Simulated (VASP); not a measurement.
A run of VASP 6.6.1 is set up as follows.

INCAR

```
SYSTEM = IrS
PREC     = Accurate       ! precision mode
ENCUT    = 500            ! plane-wave cutoff, eV
EDIFF    = 1E-6           ! SCF threshold, eV
ISMEAR   = -1             ! smearing method
SIGMA    = 0.05           ! smearing width, eV
LREAL    = .FALSE.        ! projectors in reciprocal space
LASPH    = .TRUE.         ! aspherical terms in the spheres
NELM     = 120            ! most SCF steps
ALGO     = Normal         ! electronic algorithm
ISIF     = 2              ! what is computed and relaxed
LWAVE    = .FALSE.        ! write WAVECAR
LCHARG   = .FALSE.        ! write CHGCAR
GGA      = PS             ! functional
NBANDS   = 14             ! bands
GGA_COMPAT= .FALSE.
```

Contents of KPOINTS:

```
Automatic mesh
0
G
  9 9 9
  0 0 0
```

POSCAR

```
IrS
1.0
    0.0000000000      2.3770697734      2.3770697734
    2.3770697734      0.0000000000      2.3770697734
    2.3770697734      2.3770697734      0.0000000000
Ir S
1 1
Direct
    0.0000000000      0.0000000000      0.0000000000
    0.5000000000      0.5000000000      0.5000000000
```

Potentials or basis: VASP PAW PBE potentials, release 64 (Ir, S).

Launch:

```bash
$ cat potpaw_PBE.64/Ir/POTCAR potpaw_PBE.64/S/POTCAR > POTCAR
$ mpirun -np 1 vasp_std > vasp.out
```

Problem. What does it give for the band gap on the k mesh?

Solution. Zero (an odd number of electrons rules out a gap without spin polarisation).

Problem. What does it give for the pressure?

Solution. 21.7 GPa.

Caveat: the cell stands under pressure; the PAW data sets were made with another functional, which shifts forces and pressure a little; spin-orbit coupling is left out, which moves the levels of the heavy elements.

Time and hardware: the PBEsol single point behind this (2 atoms in its input) needed 9.5 s of wall time on one MPI rank of AMD EPYC 9R45 (Zen 5). The host was shared, so the time is rough.
